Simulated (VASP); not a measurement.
# O in VASP: further runs

Runs on O. Level: PBE+D3(BJ). Tasks: single point.

All numbers are computed with VASP 6.6.1; they aren't measurements. Logs are shortened: lines on timing, memory, paths and dates and some standing lists are left out, and cuts for length are marked.

### Step 1. The cell of the first run

The cell holds a disordered packing, 20 atoms: a = 7.507 Å, b = 7.507 Å, c = 7.507 Å, α = 90.00°, β = 90.00°, γ = 90.00°.

### Step 2. Single point, PBE+D3(BJ), collinear spin, ferromagnetic start

INCAR reads:

```
SYSTEM = O
PREC = Accurate ; ENCUT = 520
EDIFF = 1E-6 ; ISMEAR = -1
SIGMA = 0.05 ; LREAL = .False.
LASPH = .True. ; NELM = 200
ALGO = Normal ; ISIF = 2
LWAVE = .False. ; LCHARG = .False.
ISPIN = 2 ; MAGMOM = 0.56 0.56 0.56 0.56 0.56 0.56 0.56 0.56 0.56 0.56 0.56 0.56 0.56 0.56 0.56 0.56 0.56 0.56 0.56 0.56
LORBIT = 11 ; GGA = PE
IVDW = 12 ; NBANDS = 80
GGA_COMPAT = .False.
```

KPOINTS reads:

```
regular mesh
0
Gamma
  1 1 1
  0 0 0
```

POSCAR reads:

```
O
1.0
    7.5066610000      0.0000000000      0.0000000000
    0.0000000000      7.5066610000      0.0000000000
    0.0000000000      0.0000000000      7.5066610000
O
20
Direct
    0.1739388524      0.9389660729      0.5151691278
    0.2275978628      1.0017236692      0.6559640831
    0.6516079519      0.9864305848      0.3223803499
    0.5686949231      0.8570521567      0.3693253232
    0.9079802591      0.2759016292      0.1515454075
    0.9585220380      0.2330463571      0.2971494250
    0.7245165327      0.5328201180      0.5383885059
    0.7159241639      0.3757596087      0.5685350651
    0.4347205768      0.0166518776      0.9555247000
    0.5430909961     -0.1004041611      0.9772520699
   -0.0441074933      0.7513593594      1.0466837386
    0.0473446183      0.8301960086      1.1531491831
    0.3868963844      0.2230152660      0.3176112522
    0.4083839673      0.3780375856      0.2655108576
    0.1396359846      0.4755243377      0.5908485810
    0.1005373761      0.5889036417      0.4791078217
    0.8373096907      0.0836190685      0.7833309643
    0.8019011382     -0.0627709177      0.7200671510
    0.4047471972      0.5475936638      0.8986818507
    0.4032551890      0.3873359940      0.8559331506
```

Potentials or basis: VASP PAW PBE potentials, release 64 (O).

Run with:

```console
$ cat potpaw_PBE.64/O/POTCAR > POTCAR
$ mpirun -np 1 vasp_gam > vasp.out
```

OUTCAR:

```text
SYSTEM = O
   PREC = Accurate
   ENCUT = 520
   EDIFF = 1E-6
   ISMEAR = -1
   LREAL = .False.
   LASPH = .True.
   NELM = 200
   ISIF = 2
   ISPIN = 2
   LORBIT = 11
   GGA = PE
   IVDW = 12
 IVDW          = 12

 ion  position               nearest neighbor table
   1  0.174  0.939  0.515-   2 1.23
   2  0.228  0.002  0.656-   1 1.23
   3  0.652  0.986  0.322-   4 1.21
   4  0.569  0.857  0.369-   3 1.21
   5  0.908  0.276  0.152-   6 1.20
   6  0.959  0.233  0.297-   5 1.20
[... 12 lines left out ...]
  19  0.405  0.548  0.899-  20 1.25
  20  0.403  0.387  0.856-  19 1.25

  LATTYP: Found a simple cubic cell.
 ALAT       =     7.5066610000

  Lattice vectors:

 A1 = (   7.5066610000,   0.0000000000,   0.0000000000)
 A2 = (   0.0000000000,   7.5066610000,   0.0000000000)
 A3 = (   0.0000000000,   0.0000000000,   7.5066610000)

Analysis of symmetry for initial positions (statically):
=====================================================================
 Subroutine PRICEL returns:
 Original cell was already a primitive cell.

 Routine SETGRP: Setting up the symmetry group for a
 simple cubic supercell.

 Subroutine GETGRP returns: Found  1 space group operations
 (whereof  1 operations were pure point group operations)
 out of a pool of 48 trial point group operations.

The static configuration has the point symmetry C_1 .

Analysis of symmetry for dynamics (positions and initial velocities):
=====================================================================
 Subroutine PRICEL returns:
 Original cell was already a primitive cell.

 Routine SETGRP: Setting up the symmetry group for a
 simple cubic supercell.

 Subroutine GETGRP returns: Found  1 space group operations
 (whereof  1 operations were pure point group operations)
 out of a pool of 48 trial point group operations.

The dynamic configuration has the point symmetry C_1 .

Analysis of structural, dynamic, and magnetic symmetry:
=====================================================================
 Subroutine PRICEL returns:
 Original cell was already a primitive cell.

 Routine SETGRP: Setting up the symmetry group for a
 simple cubic supercell.

 Subroutine GETGRP returns: Found  1 space group operations
 (whereof  1 operations were pure point group operations)
 out of a pool of 48 trial point group operations.

The overall configuration has the point symmetry C_1 .

 Subroutine INISYM returns: Found  1 space group operations
 (whereof  1 operations are pure point group operations),
 and found     1 'primitive' translations

----------------------------------------------------------------------------------------

                                     Primitive cell

  volume of cell :     423.0000

  direct lattice vectors                    reciprocal lattice vectors
     7.506661000  0.000000000  0.000000000     0.133215021  0.000000000  0.000000000
     0.000000000  7.506661000  0.000000000     0.000000000  0.133215021  0.000000000
     0.000000000  0.000000000  7.506661000     0.000000000  0.000000000  0.133215021

  length of vectors
     7.506661000  7.506661000  7.506661000     0.133215021  0.133215021  0.133215021

  position of ions in fractional coordinates (direct lattice)
     0.173938852  0.938966073  0.515169128
     0.227597863  0.001723669  0.655964083
     0.651607952  0.986430585  0.322380350
     0.568694923  0.857052157  0.369325323
     0.907980259  0.275901629  0.151545408
     0.958522038  0.233046357  0.297149425
[... 12 lines left out ...]
     0.404747197  0.547593664  0.898681851
     0.403255189  0.387335994  0.855933151

  ion indices of the primitive-cell ions
   primitive index   ion index
                 1           1
                 2           2
                 3           3
                 4           4
                 5           5
                 6           6
[... 12 lines left out ...]
                19          19
                20          20

----------------------------------------------------------------------------------------

 KPOINTS: regular mesh

Automatic generation of k-mesh.
 Grid dimensions read from file:
 generate k-points for:    1    1    1

 Generating k-lattice:

  Cartesian coordinates                     Fractional coordinates (reciprocal lattice)
     0.133215021  0.000000000  0.000000000     1.000000000  0.000000000  0.000000000
     0.000000000  0.133215021  0.000000000     0.000000000  1.000000000  0.000000000
     0.000000000  0.000000000  0.133215021     0.000000000  0.000000000  1.000000000

  Length of vectors
     0.133215021  0.133215021  0.133215021

  Shift w.r.t. Gamma in fractional coordinates (k-lattice)
     0.000000000  0.000000000  0.000000000

 Subroutine IBZKPT returns following result:
 ===========================================

 Found      1 irreducible k-points:

 Following reciprocal coordinates:
            Coordinates               Weight
  0.000000  0.000000  0.000000      1.000000
   k-points           NKPTS =      1   k-points in BZ     NKDIM =      1   number of bands    NBANDS=     80
   number of dos      NEDOS =    301   number of ions     NIONS =     20
   total plane-waves  NPLWV = 175616
   dimension x,y,z NGX =    56 NGY =   56 NGZ =   56
   dimension x,y,z NGXF=   112 NGYF=  112 NGZF=  112
   ions per type =              20
   NGX,Y,Z   is equivalent  to a cutoff of  12.40, 12.40, 12.40 a.u.
   NGXF,Y,Z  is equivalent  to a cutoff of  24.80, 24.80, 24.80 a.u.
 SYSTEM =  O
   PREC   = accura    normal or accurate (medium, high low for compatibility)
   ISTART =      0    job   : 0-new  1-cont  2-samecut
   ICHARG =      2    charge: 1-file 2-atom 10-const
   ISPIN  =      2    spin polarized calculation?
   LNONCOLLINEAR =      F non collinear calculations
   LSORBIT =      F    spin-orbit coupling
   LASPH  =      T    aspherical Exc in radial PAW
   ENCUT  =  520.0 eV  38.22 Ry    6.18 a.u.  13.96 13.96 13.96*2*pi/ulx,y,z
   NELM   =    200;   NELMIN=  2; NELMDL= -5     # of ELM steps
   EDIFF  = 0.1E-05   stopping-criterion for ELM
   LREAL  =      F    real-space projection
   EDIFFG = 0.1E-04   stopping-criterion for IOM
   NSW    =      0    number of steps for IOM
   IBRION =     -1    ionic relax: 0-MD 1-quasi-New 2-CG
   NFREE  =      0    steps in history (QN), initial steepest desc. (CG)
   ISIF   =      2    stress and relaxation
   ISYM   =      2    0-nonsym 1-usesym 2-fastsym
   POTIM  = 0.5000    time-step for ionic-motion
   TEBEG  =    0.0;   TEEND  =   0.0 temperature during run
   PSTRESS=    0.0 pullay stress
   NELECT =     120.0000    total number of electrons
   NUPDOWN=      -1.0000    fix difference up-down
   EMIN   =  10.00;   EMAX   =-10.00  energy-range for DOS
   EFERMI =   0.00;   METHOD = LEGACY
   ISMEAR =    -1;   SIGMA  =   0.05  broadening in eV -4-tet -1-fermi 0-gaus
   EFERMI_NEDOS =   21; number of points for ismear=-14 and -15
   IALGO  =     38    algorithm
   IMIX   =      4    mixing-type and parameters
     AMIX     =   0.40;   BMIX     =  1.00
     AMIX_MAG =   1.60;   BMIX_MAG =  1.00
  volume/ion in A,a.u.               =      21.15       142.73
  Fermi-wavevector in a.u.,A,eV,Ry     =   1.075693  2.032765 15.743518  1.157116
  Thomas-Fermi vector in A             =   2.211557
   LORBIT       =     11    0 simple, 1 ext, 2 COOP (PROOUT), +10 PAW based schemes
   GGA     = PE    functional components
   LHFCALC =     F    Hartree Fock is set to
   AEXX    =    0.0000 exact exchange contribution
   IVDW    =    12    specifies the selected vdW correction
   LEPSILON=     F    determine dielectric tensor
   LRPA    =     F    only Hartree local field effects (RPA)
 spin polarized calculation
  energy-cutoff  :      520.00
  volume of cell :      423.00
 maximum number of plane-waves:      5682
 NGX is ok and might be reduce to    54

 number of electron     119.9999989 magnetization      20.0002865

 Free energy of the ion-electron system (eV)
  ---------------------------------------------------
  ext. energy  EPLUGINS =         0.00000000
  ---------------------------------------------------
  free energy    TOTEN  =       -98.36023835 eV

  energy without entropy =      -98.36023715  energy(sigma->0) =      -98.36023775

 E-fermi :  -2.3626     XC(G=0):  -6.4923

 val. band max:       -3.0976153512   @ k =   0.0000   0.0000   0.0000
 cond. band min:      -1.6466751628   @ k =   0.0000   0.0000   0.0000
 fundamental gap:      1.4509401884
 Fermi energy:        -2.3625865480

 spin component 1

 k-point     1 :       0.0000    0.0000    0.0000
  band No.  band energies     occupation
      1     -29.8260      1.00000
      2     -29.7865      1.00000
      3     -29.6997      1.00000
      4     -29.6481      1.00000
      5     -29.5860      1.00000
      6     -29.2520      1.00000
[... 64 lines left out ...]
     71       3.0462      0.00000
     72       4.0622      0.00000
 Fermi energy:        -2.3625865480

 spin component 2

 k-point     1 :       0.0000    0.0000    0.0000
  band No.  band energies     occupation
      1     -28.6350      1.00000
      2     -28.5937      1.00000
      3     -28.5031      1.00000
      4     -28.4516      1.00000
      5     -28.3877      1.00000
      6     -28.0414      1.00000
[... 64 lines left out ...]
     71       3.3815      0.00000
     72       4.6418      0.00000
 [bands above 72 left out]

------------------------ aborting loop because EDIFF is reached ----------------------------------------

 Edisp (eV)   -0.71829

 E8    (eV) :    -0.1675

  FORCE on cell =-STRESS in cart. coord.  units (eV):
  Direction    XX          YY          ZZ          XY          YZ          ZX
  --------------------------------------------------------------------------------------
  -------------------------------------------------------------------------------------
  Total       4.23812     6.88363     5.93302     0.41211    -1.25064     2.05934
  in kB      16.05253    26.07278    22.47222     1.56093    -4.73700     7.80006
  external pressure =       21.53 kB  Pullay stress =        0.00 kB

 VOLUME and BASIS-vectors are now :
 -----------------------------------------------------------------------------
  energy-cutoff  :      520.00
  volume of cell :      423.00
      direct lattice vectors                 reciprocal lattice vectors
     7.506661000  0.000000000  0.000000000     0.133215021  0.000000000  0.000000000
     0.000000000  7.506661000  0.000000000     0.000000000  0.133215021  0.000000000
     0.000000000  0.000000000  7.506661000     0.000000000  0.000000000  0.133215021

 POSITION                                       TOTAL-FORCE (eV/Angst)
 -----------------------------------------------------------------------------------
      1.30570      7.04850      3.86720        -0.169481     -0.050978     -0.495819
      1.70850      0.01294      4.92410         0.186812      0.211092      0.440264
      4.89140      7.40480      2.42000         1.269352      1.518698     -0.485405
      4.26900      6.43360      2.77240        -1.097872     -1.689364      0.639905
      6.81590      2.07110      1.13760        -0.829397      0.710865     -2.395250
      7.19530      1.74940      2.23060         0.888291     -0.684261      2.305687
[... 12 lines left out ...]
      3.03830      4.11060      6.74610        -0.022694     -0.834552     -0.249740
      3.02710      2.90760      6.42520         0.031673      0.853958      0.245436
 -----------------------------------------------------------------------------------
    total drift:                                0.000137      0.004188     -0.001351

  FREE ENERGIE OF THE ION-ELECTRON SYSTEM (eV)
  ---------------------------------------------------
  free  energy   TOTEN  =       -99.0785315628 eV

  energy  without entropy=      -99.0785303563  energy(sigma->0) =      -99.07853096

 total charge

# of ion       s       p       d       tot
------------------------------------------
    1        1.613   3.289   0.000   4.903
    2        1.613   3.290   0.000   4.903
    3        1.613   3.322   0.000   4.935
    4        1.613   3.318   0.000   4.930
    5        1.612   3.326   0.000   4.938
    6        1.613   3.328   0.000   4.941
[... 12 lines left out ...]
   19        1.612   3.260   0.000   4.872
   20        1.612   3.259   0.000   4.871
--------------------------------------------------
tot         32.253  65.990   0.000  98.243

 magnetization (x)

# of ion       s       p       d       tot
------------------------------------------
    1        0.011   0.807   0.000   0.818
    2        0.011   0.796   0.000   0.807
    3        0.011   0.800   0.000   0.811
    4        0.010   0.795   0.000   0.806
    5        0.010   0.793   0.000   0.803
    6        0.011   0.799   0.000   0.809
[... 12 lines left out ...]
   19        0.011   0.801   0.000   0.812
   20        0.011   0.807   0.000   0.818
--------------------------------------------------
tot          0.211  15.990   0.000  16.201
```

Wall time 2.7 min (1 thread of Intel Xeon (Emerald Rapids), shared host); peak memory 0.52 GiB.

Results:

```yaml
Free_energy: -99.0785 eV
Pressure: 2.2 GPa
Largest_force: 2.633 eV/Å
Net_moment: 20.00 μB per cell
Site_moments: O +0.82, +0.81, +0.80 (each value once) μB
Valence_electrons_inside_the_program's_atomic_spheres: O 4.90, 4.93, 4.94, 4.88, 4.89, 4.87 (each value once)
Dispersion_energy_per_atom: -0.036 eV
```

Forces on the atoms (eV/Å):
```
O   -0.169 -0.051 -0.496
O    0.187  0.211  0.440
O    1.269  1.519 -0.485
O   -1.098 -1.689  0.640
O   -0.829  0.711 -2.395
O    0.888 -0.684  2.306
O    0.046  2.419 -0.432
O   -0.208 -2.371  0.482
O   -1.292  1.377 -0.154
O    1.183 -1.434  0.250
O   -1.088 -0.995 -1.270
O    1.118  0.957  1.247
O   -0.113  0.519 -0.126
O   -0.034 -0.356  0.148
O    0.011 -0.107  0.092
O    0.009 -0.028 -0.137
O    0.135  0.383  0.219
O   -0.024 -0.399 -0.326
O   -0.023 -0.835 -0.250
O    0.032  0.854  0.245
```

Stress tensor (GPa, compression positive):
```
 1.61  0.16  0.78
 0.16  2.61 -0.47
 0.78 -0.47  2.25
```

Caveat: the k points lie up to 0.84 Å⁻¹ apart, too coarse for converged energies, forces and pressures; the standard files for N, O and F lose accuracy on very short bonds.

(Continued in part 2 of 2.)
